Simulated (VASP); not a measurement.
Runs of VASP 6.6.1 on ZnSe (rocksalt type). The structure is that of space group Fm-3m (No. 225), or close to it. The cells are those of the table. 

| cell | gap on the mesh (eV) | pressure (GPa) |
| --- | --- | --- |
| a = 3.053 Å, angles 60.0°, 2 atoms | none | (a) |
| a = 3.651 Å, angles 60.0°, 2 atoms | none | 6.3 |
| a = 3.460 Å, angles 60.0°, 2 atoms | none | 31.4 |
| a = 3.212 Å, angles 60.0°, 2 atoms | none | 104.0 |

Alike in all rows: task single point; level PBEsol; potentials or basis VASP PAW PBE potentials, release 64 (Zn, Se); no spin polarisation; k mesh 15 × 15 × 15; cutoff (eV) 500; smearing fermi-dirac 0.05 eV.

Task: Fill in the values left out.

Result: (a) 196.9.

Caveats: the cell stands under pressure; the PAW data sets were made with another functional, which shifts forces and pressure a little.

A k mesh can miss the band edges, and the runs leave out spin-orbit coupling on Se.

A gap of «none» marks levels without a gap at the run's occupations.

Time and hardware: 4 timed runs behind this (PBEsol single point; inputs of 2 atoms) took 30 to 77 s of wall time each, on one MPI rank of Intel Xeon Platinum 8375C (Ice Lake). Launch command: `mpirun -np 1 vasp_std > vasp.out`. The hosts were shared with other jobs, which can slow a run.
